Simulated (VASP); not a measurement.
Mg, 1 atom in the cell. The structure is tetragonal, space group I4/mmm (No. 139). The conventional cell has a = 3.221 Å, b = 3.221 Å, c = 4.354 Å, α = 90.00°, β = 90.00°, γ = 90.00°. Mg (site symmetry 4/mmm) has 12 Mg at 3.15 to 3.22 Å within 4.1 Å.  This cell differs from its parent crystal: strain +0.015 along x and y, -0.030 along z.

| Property | Result |
| --- | --- |
| Program | VASP 6.6.1 |
| Task | single point |
| Functional | PBEsol |
| Potentials or basis | VASP PAW PBE potentials, release 64 (Mg) |
| Cutoff | 520 eV |
| k mesh | 18 × 18 × 18 |
| Occupations | gaussian, width 0.15 eV |
| Spin | no spin polarisation |
| Dipole correction | no |
| Further INCAR settings | ALGO = Normal; EDIFF = 1e-07; NBANDS = 7 |

Potentials or basis: VASP PAW PBE potentials, release 64 (Mg).

Launch:

```console
$ cat potpaw_PBE.64/Mg/POTCAR > POTCAR
$ mpirun -np 1 vasp_std > vasp.out
```

Hardware: 1 thread of Intel Xeon 8481C, with other jobs on the host.

Question: How long does it take, and how much memory?

Answer: It took 14 s on 1 thread of Intel Xeon 8481C, with other jobs on the host, peak memory 0.2 GiB. Counts: scf iterations 9, k points 480.
